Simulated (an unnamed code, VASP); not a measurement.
**One calculation of CsAg, two programs**

File INCAR:

```
SYSTEM = CsAg
PREC = Accurate
ENCUT = 600
EDIFF = 1E-7
ISMEAR = 0
SIGMA = 0.1
LREAL = .False.
LASPH = .True.
NELM = 100
ALGO = Normal
ISIF = 3
LWAVE = .False.
LCHARG = .False.
GGA = PE
IBRION = 2
NSW = 90
EDIFFG = -0.04
```

Contents of KPOINTS:

```
regular mesh
0
Gamma
  4 4 4
  0 0 0
```

The input POSCAR:

```
CsAg
1.0
    2.4291708259     -6.1635226948      0.0000000000
    2.4291708259      6.1635226948      0.0000000000
    0.0000000000      0.0000000000      4.7049330517
Cs Ag
2 2
Direct
    0.8620000000      0.1380000000      0.7500000000
    0.1380000000      0.8620000000      0.2500000000
    0.5830000000      0.4170000000      0.7500000000
    0.4170000000      0.5830000000      0.2500000000
```

Input for the unnamed code:

```yaml
crystal:
  lattice:
    - [2.4291708259, -6.1635226948, 0.0]
    - [2.4291708259, 6.1635226948, 0.0]
    - [0.0, 0.0, 4.7049330517]
  atoms:
    - { symbol: Cs, position: [0.862, 0.138, 0.75] }
    - { symbol: Cs, position: [0.138, 0.862, 0.25] }
    - { symbol: Ag, position: [0.583, 0.417, 0.75] }
    - { symbol: Ag, position: [0.417, 0.583, 0.25] }
basis:
  ecutwfc: 420
kpoints:
  mp_grid: { grid: [4, 4, 4] }
hamiltonian:
  xc: pbe
scf:
  occupations: { method: gaussian, width: 0.1 }
  lower_state_search: "off"
output:
  forces: true
  stress: true
  eigenvalues: true
relax:
  adjacent_minimum: "off"
  f_tol: 0.04
  max_steps: 70
  cell: { stress_tol: 0.4 }
```

Alike in both runs: task relaxation of cell and atoms; functional PBE; k mesh 4 × 4 × 4; occupations gaussian, width 0.1 eV; no spin polarisation.

|  | VASP | unnamed code |
| --- | --- | --- |
| version | VASP 6.6.1 | unnamed code |
| potentials or method | VASP PAW PBE potentials, release 64 (Cs_sv, Ag), cutoff 600 eV | scalar-relativistic, plane waves, PAW |
| valence electrons in the cell | 40 | 56 |

```csv
,VASP,unnamed code,unnamed code less VASP
"gap on the k mesh at the Fermi level, each at its own relaxed structure (eV)",0.47,0.44,-0.037
relaxed volume (Å³/atom),46.84,45.59,-1.253
relaxed length of the cell vector where the two differ most in proportion (Å),7.324,7.196,-0.1279
```

VASP's potentials hold 40 valence electrons a cell and the unnamed code's 56, so a difference there can come from the potentials and not from the codes.

Neither program's run includes spin-orbit coupling. Noted on VASP's run: the volume moved by over 15 %.

Cost of the runs:

- unnamed code: 27 s of wall time on 1 thread of an Arm Neoverse V2, started by `dft run input.yaml --threads 1 --pin off --max-ram 2560MiB --backend cpu --events-out ev --progress --plain --runs-dir out`.

Each run was timed once on a host shared with other jobs, which can slow it. The unnamed code's time covers its whole relaxation, of 5 steps. The unnamed code was a development build.
